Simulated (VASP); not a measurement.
# BaAl2B4 (P6/mmm) in VASP: further runs

Runs on BaAl2B4. Level: PBE. Tasks: single point, relaxation of cell and atoms.

Program: VASP 6.6.1. These are calculated values, not measurements. Logs are shortened: lines on timing, memory, paths and dates and some standing lists are left out, and cuts for length are marked.

## 1. The cell of the first run

It takes space group P6/mmm (No. 191, hexagonal). The conventional cell has a = 3.181 Å, b = 3.181 Å, c = 10.303 Å, α = 90.00°, β = 90.00°, γ = 120.00°. Within 4.1 Å of Ba (site symmetry 6/mmm) lie 12 B at 3.09 Å and 6 Ba at 3.18 Å and 2 Al at 3.86 Å. Al (site symmetry 6mm) has 6 B at 2.30 Å and 1 Al at 2.57 Å within 3.0 Å. B (site symmetry 3m) has 3 B at 1.84 Å and 3 Al at 2.30 Å within 2.4 Å.

The cell was generated, and may not be a known phase.

## 2. Single point, PBE

Input file INCAR:

```
SYSTEM = BaAl2B4
ALGO = Normal
EDIFF = 1E-6
ENCUT = 1230
GGA = PE
GGA_COMPAT = .False.
ISIF = 2
ISMEAR = 0
LASPH = .True.
LCHARG = .True.
LELF = .True.
LREAL = .False.
LVHAR = .True.
LWAVE = .False.
NBANDS = 23
NELM = 120
PREC = Accurate
SIGMA = 0.1
```

Input file KPOINTS:

```
k-points
0
Gamma
  15 15 4
  0 0 0
```

Input file POSCAR:

```
BaAl2B4
1.0
    3.1811114616      0.0000000000      0.0000000000
   -1.5905557308      2.7549233380      0.0000000000
    0.0000000000      0.0000000000     10.3028821218
Ba Al B
1 2 4
Direct
    0.0000000000      0.0000000000      0.0000000000
    0.0000000000      0.0000000000      0.6248637370
    0.0000000000      0.0000000000      0.3751362630
    0.3333333333      0.6666666667      0.7589203758
    0.6666666667      0.3333333333      0.7589203758
    0.6666666667      0.3333333333      0.2410796242
    0.3333333333      0.6666666667      0.2410796242
```

Potentials or basis: VASP PAW PBE potentials, release 64 (Ba_sv, Al, B_h).

Started as:

```
> cat potpaw_PBE.64/Ba_sv/POTCAR potpaw_PBE.64/Al/POTCAR potpaw_PBE.64/B_h/POTCAR > POTCAR
> mpirun -np 1 vasp_std > vasp.out
```

OUTCAR:

```text
SYSTEM = BaAl2B4
   EDIFF = 1E-6
   ENCUT = 1230
   GGA = PE
   ISIF = 2
   ISMEAR = 0
   LASPH = .True.
   LREAL = .False.
   NELM = 120
   PREC = Accurate

 ion  position               nearest neighbor table
   1  0.000  0.000  0.000-   2 3.86   3 3.86
   2  0.000  0.000  0.625-   4 2.30   5 2.30   4 2.30   5 2.30   5 2.30   4 2.30   3 2.57   1 3.86

   3  0.000  0.000  0.375-   6 2.30   7 2.30   7 2.30   6 2.30   6 2.30   7 2.30   2 2.57   1 3.86

   4  0.333  0.667  0.759-   2 2.30   2 2.30   2 2.30
   5  0.667  0.333  0.759-   2 2.30   2 2.30   2 2.30
   6  0.667  0.333  0.241-   3 2.30   3 2.30   3 2.30
   7  0.333  0.667  0.241-   3 2.30   3 2.30   3 2.30

  LATTYP: Found a hexagonal cell.
 ALAT       =     3.1811114616
 C/A-ratio  =     3.2387680363

  Lattice vectors:

 A1 = (   3.1811114616,   0.0000000000,   0.0000000000)
 A2 = (  -1.5905557308,   2.7549233380,   0.0000000000)
 A3 = (   0.0000000000,   0.0000000000,  10.3028821218)

Analysis of symmetry for initial positions (statically):
=====================================================================
 Subroutine PRICEL returns:
 Original cell was already a primitive cell.

 Routine SETGRP: Setting up the symmetry group for a
 hexagonal supercell.

 Subroutine GETGRP returns: Found 24 space group operations
 (whereof 24 operations were pure point group operations)
 out of a pool of 24 trial point group operations.

The static configuration has the point symmetry D_6h.

Analysis of symmetry for dynamics (positions and initial velocities):
=====================================================================
 Subroutine PRICEL returns:
 Original cell was already a primitive cell.

 Routine SETGRP: Setting up the symmetry group for a
 hexagonal supercell.

 Subroutine GETGRP returns: Found 24 space group operations
 (whereof 24 operations were pure point group operations)
 out of a pool of 24 trial point group operations.

The dynamic configuration has the point symmetry D_6h.

 Subroutine INISYM returns: Found 24 space group operations
 (whereof 24 operations are pure point group operations),
 and found     1 'primitive' translations

----------------------------------------------------------------------------------------

                                     Primitive cell

  volume of cell :      90.2916

  direct lattice vectors                    reciprocal lattice vectors
     3.181111462  0.000000000  0.000000000     0.314355536  0.181493254  0.000000000
    -1.590555731  2.754923338  0.000000000     0.000000000  0.362986507  0.000000000
     0.000000000  0.000000000 10.302882122     0.000000000  0.000000000  0.097060219

  length of vectors
     3.181111462  3.181111462 10.302882122     0.362986507  0.362986507  0.097060219

  position of ions in fractional coordinates (direct lattice)
     0.000000000  0.000000000  0.000000000
     0.000000000  0.000000000  0.624863737
     0.000000000  0.000000000  0.375136263
     0.333333333  0.666666667  0.758920376
     0.666666667  0.333333333  0.758920376
     0.666666667  0.333333333  0.241079624
     0.333333333  0.666666667  0.241079624

  ion indices of the primitive-cell ions
   primitive index   ion index
                 1           1
                 2           2
                 3           3
                 4           4
                 5           5
                 6           6
                 7           7

----------------------------------------------------------------------------------------

 KPOINTS: k-points

Automatic generation of k-mesh.
 Grid dimensions read from file:
 generate k-points for:   15   15    4

 Generating k-lattice:

  Cartesian coordinates                     Fractional coordinates (reciprocal lattice)
     0.020957036  0.012099550  0.000000000     0.066666667  0.000000000  0.000000000
     0.000000000  0.024199100  0.000000000     0.000000000  0.066666667  0.000000000
     0.000000000  0.000000000  0.024265055     0.000000000  0.000000000  0.250000000

  Length of vectors
     0.024199100  0.024199100  0.024265055

  Shift w.r.t. Gamma in fractional coordinates (k-lattice)
     0.000000000  0.000000000  0.000000000

 Subroutine IBZKPT returns following result:
 ===========================================

 Found     81 irreducible k-points:

 Following reciprocal coordinates:
            Coordinates               Weight
  0.000000  0.000000  0.000000      1.000000
  0.066667  0.000000  0.000000      6.000000
  0.133333  0.000000  0.000000      6.000000
  0.200000  0.000000  0.000000      6.000000
  0.266667  0.000000  0.000000      6.000000
  0.333333  0.000000  0.000000      6.000000
[... 16 lines left out ...]
  0.333333  0.200000  0.000000     12.000000
  0.400000  0.200000  0.000000      6.000000
 [... further k-points ...]
   k-points           NKPTS =     81   k-points in BZ     NKDIM =     81   number of bands    NBANDS=     23
   number of dos      NEDOS =    301   number of ions     NIONS =      7
   total plane-waves  NPLWV = 155520
   dimension x,y,z NGX =    36 NGY =   36 NGZ =  120
   dimension x,y,z NGXF=    72 NGYF=   72 NGZF=  240
   ions per type =               1   2   4
   NGX,Y,Z   is equivalent  to a cutoff of  18.81, 18.81, 19.36 a.u.
   NGXF,Y,Z  is equivalent  to a cutoff of  37.63, 37.63, 38.73 a.u.
 SYSTEM =  BaAl2B4
   PREC   = accura    normal or accurate (medium, high low for compatibility)
   ISTART =      0    job   : 0-new  1-cont  2-samecut
   ICHARG =      2    charge: 1-file 2-atom 10-const
   ISPIN  =      1    spin polarized calculation?
   LNONCOLLINEAR =      F non collinear calculations
   LSORBIT =      F    spin-orbit coupling
   LASPH  =      T    aspherical Exc in radial PAW
   ENCUT  = 1230.0 eV  90.40 Ry    9.51 a.u.   9.10  9.10 29.46*2*pi/ulx,y,z
   NELM   =    120;   NELMIN=  2; NELMDL= -5     # of ELM steps
   EDIFF  = 0.1E-05   stopping-criterion for ELM
   LREAL  =      F    real-space projection
   EDIFFG = 0.1E-04   stopping-criterion for IOM
   NSW    =      0    number of steps for IOM
   IBRION =     -1    ionic relax: 0-MD 1-quasi-New 2-CG
   NFREE  =      0    steps in history (QN), initial steepest desc. (CG)
   ISIF   =      2    stress and relaxation
   ISYM   =      2    0-nonsym 1-usesym 2-fastsym
   POTIM  = 0.5000    time-step for ionic-motion
   TEBEG  =    0.0;   TEEND  =   0.0 temperature during run
   PSTRESS=    0.0 pullay stress
   NELECT =      28.0000    total number of electrons
   NUPDOWN=      -1.0000    fix difference up-down
   EMIN   =  10.00;   EMAX   =-10.00  energy-range for DOS
   EFERMI =   0.00;   METHOD = LEGACY
   ISMEAR =     0;   SIGMA  =   0.10  broadening in eV -4-tet -1-fermi 0-gaus
   EFERMI_NEDOS =   21; number of points for ismear=-14 and -15
   IALGO  =     38    algorithm
   IMIX   =      4    mixing-type and parameters
     AMIX     =   0.40;   BMIX     =  1.00
     AMIX_MAG =   1.60;   BMIX_MAG =  1.00
  volume/ion in A,a.u.               =      12.90        87.05
  Fermi-wavevector in a.u.,A,eV,Ry     =   1.108099  2.094003 16.706360  1.227883
  Thomas-Fermi vector in A             =   2.244622
   LORBIT       =      0    0 simple, 1 ext, 2 COOP (PROOUT), +10 PAW based schemes
   GGA     = PE    functional components
   LHFCALC =     F    Hartree Fock is set to
   AEXX    =    0.0000 exact exchange contribution
   IVDW    =     0    specifies the selected vdW correction
   LEPSILON=     F    determine dielectric tensor
   LRPA    =     F    only Hartree local field effects (RPA)
 non-spin polarized calculation
 Gauss-broadening in eV      SIGMA  =   0.10
  energy-cutoff  :     1230.00
  volume of cell :       90.29
 maximum number of plane-waves:      8883
   NGX = 19   NGY = 19   NGZ = 59

 number of electron      28.0000000 magnetization

 Free energy of the ion-electron system (eV)
  ---------------------------------------------------
  ext. energy  EPLUGINS =         0.00000000
  ---------------------------------------------------
  free energy    TOTEN  =       -35.66145713 eV

  energy without entropy =      -35.65439141  energy(sigma->0) =      -35.65792427

 E-fermi :   7.4083     XC(G=0): -10.8147

 val. band max:        7.3627680664   @ k =   0.3333   0.1333   0.5000
 cond. band min:       7.4098548630   @ k =   0.4000   0.1333   0.5000
 fundamental gap:      0.0470867966
 Fermi energy:         7.4083117118

 k-point     1 :       0.0000    0.0000    0.0000
  band No.  band energies     occupation
      1     -21.4351      2.00000
      2      -7.5324      2.00000
      3      -5.9605      2.00000
      4      -4.8868      2.00000
      5      -3.8573      2.00000
      6      -3.8573      2.00000
[... 15 lines left out ...]
     22      13.2986      0.00000
     23      13.4563      0.00000

 k-point     2 :       0.0667    0.0000    0.0000
  band No.  band energies     occupation
      1     -21.3943      2.00000
      2      -7.4744      2.00000
      3      -5.8928      2.00000
      4      -4.8283      2.00000
      5      -4.1371      2.00000
      6      -3.9173      2.00000
[... 15 lines left out ...]
     22      13.2751      0.00000
     23      13.4213      0.00000

 k-point     3 :       0.1333    0.0000    0.0000
  band No.  band energies     occupation
      1     -21.2761      2.00000
      2      -7.3041      2.00000
      3      -5.7103      2.00000
      4      -4.8336      2.00000
      5      -4.6547      2.00000
      6      -4.0813      2.00000
[... 15 lines left out ...]
     22      12.6104      0.00000
     23      12.6482      0.00000

 k-point     4 :       0.2000    0.0000    0.0000
  band No.  band energies     occupation
      1     -21.0941      2.00000
      2      -7.0334      2.00000
      3      -5.9365      2.00000
      4      -5.1920      2.00000
      5      -4.3718      2.00000
      6      -4.3091      2.00000
[... 15 lines left out ...]
     22      13.3282      0.00000
     23      13.5051      0.00000

 k-point     5 :       0.2667    0.0000    0.0000
  band No.  band energies     occupation
      1     -20.8719      2.00000
      2      -6.8476      2.00000
      3      -6.6865      2.00000
      4      -4.7437      2.00000
      5      -4.5531      2.00000
      6      -3.9879      2.00000
[... 15 lines left out ...]
     22      13.3292      0.00000
     23      13.7387      0.00000

 k-point     6 :       0.3333    0.0000    0.0000
  band No.  band energies     occupation
      1     -20.6440      2.00000
      2      -7.6877      2.00000
      3      -6.3072      2.00000
      4      -4.7716      2.00000
      5      -4.1099      2.00000
      6      -3.5117      2.00000
[... 15 lines left out ...]
     22      13.2881      0.00000
     23      13.4872      0.00000

 k-point     7 :       0.4000    0.0000    0.0000
  band No.  band energies     occupation
      1     -20.4535      2.00000
      2      -8.3151      2.00000
      3      -5.9672      2.00000
      4      -4.9335      2.00000
      5      -3.3360      2.00000
      6      -2.9516      2.00000
[... 353 lines left out ...]
     22      11.9611      0.00000
     23      14.6123      0.00000

 k-point    21 :       0.2000    0.2000    0.0000
  band No.  band energies     occupation
      1     -20.5896      2.00000
      2      -7.4766      2.00000
      3      -6.2227      2.00000
      4      -5.5293      2.00000
      5      -3.9616      2.00000
      6      -3.3982      2.00000
[... 15 lines left out ...]
     22      13.3832      0.00000
     23      13.4427      0.00000

 k-point    22 :       0.2667    0.2000    0.0000
  band No.  band energies     occupation
      1     -20.4098      2.00000
      2      -7.8911      2.00000
      3      -5.9877      2.00000
      4      -5.9082      2.00000
      5      -3.2587      2.00000
      6      -2.8722      2.00000
[... 15 lines left out ...]
     22      12.9007      0.00000
     23      13.3663      0.00000

 k-point    23 :       0.3333    0.2000    0.0000
  band No.  band energies     occupation
      1     -20.2819      2.00000
      2      -8.1686      2.00000
      3      -6.2898      2.00000
      4      -5.6751      2.00000
      5      -2.4314      2.00000
      6      -2.2571      2.00000
[... 15 lines left out ...]
     22      13.0649      0.00000
     23      13.4700      0.00000

 k-point    24 :       0.4000    0.2000    0.0000
  band No.  band energies     occupation
      1     -20.2354      2.00000
      2      -8.2670      2.00000
      3      -6.3941      2.00000
      4      -5.5883      2.00000
      5      -1.7928      2.00000
      6      -1.6544      2.00000
[... 15 lines left out ...]
     22      13.0944      0.00000
     23      13.6298      0.00000

 [... further k-points ...]

------------------------ aborting loop because EDIFF is reached ----------------------------------------

  FORCE on cell =-STRESS in cart. coord.  units (eV):
  Direction    XX          YY          ZZ          XY          YZ          ZX
  --------------------------------------------------------------------------------------
  -------------------------------------------------------------------------------------
  Total        0.8035313      0.8035313      0.7117214      0.0000000      0.0000000      0.0000000
  in kB       14.2582503     14.2582503     12.6291305      0.0000000      0.0000000      0.0000000
  external PRESSURE =      13.7152104 kB  Pullay stress =       0.0000000 kB

 VOLUME and BASIS-vectors are now :
 -----------------------------------------------------------------------------
  energy-cutoff  :     1230.00
  volume of cell :       90.29
      direct lattice vectors                 reciprocal lattice vectors
     3.181111462  0.000000000  0.000000000     0.314355536  0.181493254  0.000000000
    -1.590555731  2.754923338  0.000000000     0.000000000  0.362986507  0.000000000
     0.000000000  0.000000000 10.302882122     0.000000000  0.000000000  0.097060219

 POSITION                                       TOTAL-FORCE (eV/Angst)
 -----------------------------------------------------------------------------------
      0.00000      0.00000      0.00000         0.000000      0.000000     -0.000000
      0.00000      0.00000      6.43790         0.000000      0.000000      0.004118
      0.00000      0.00000      3.86498        -0.000000      0.000000     -0.004118
     -0.00000      1.83662      7.81907         0.000000     -0.000000     -0.075783
      1.59056      0.91831      7.81907        -0.000000     -0.000000     -0.075783
      1.59056      0.91831      2.48381        -0.000000      0.000000      0.075783
     -0.00000      1.83662      2.48381         0.000000      0.000000      0.075783
 -----------------------------------------------------------------------------------
    total drift:                               -0.000000      0.000000     -0.000000

  FREE ENERGIE OF THE ION-ELECTRON SYSTEM (eV)
  ---------------------------------------------------
  free  energy   TOTEN  =       -35.6614571254 eV

  energy  without entropy=      -35.6543914051  energy(sigma->0) =      -35.65792427
```

It took 7.6 min on 1 thread of Intel Xeon Platinum 8259CL at 2.50GHz (Skylake/Cascade Lake), shared host; peak memory 0.81 GiB.

What came out:

```yaml
Free_energy: -35.6615 eV
Pressure: 1.4 GPa
Largest_force: 0.076 eV/Å
Band_gap_on_the_k_mesh: zero (bands 14 and 15 overlap by 3.06 eV)
```

Forces on the atoms (eV/Å):
```
Ba   0.000  0.000  0.000
Al   0.000  0.000  0.004
Al   0.000  0.000 -0.004
B    0.000  0.000 -0.076
B    0.000  0.000 -0.076
B    0.000  0.000  0.076
B    0.000  0.000  0.076
```

Caveat: spin-orbit coupling is left out, which moves the levels of the heavy elements.

[end of part 1 of 2]

The gap in the log of VASP goes by the Fermi energy; the results here count the filled bands.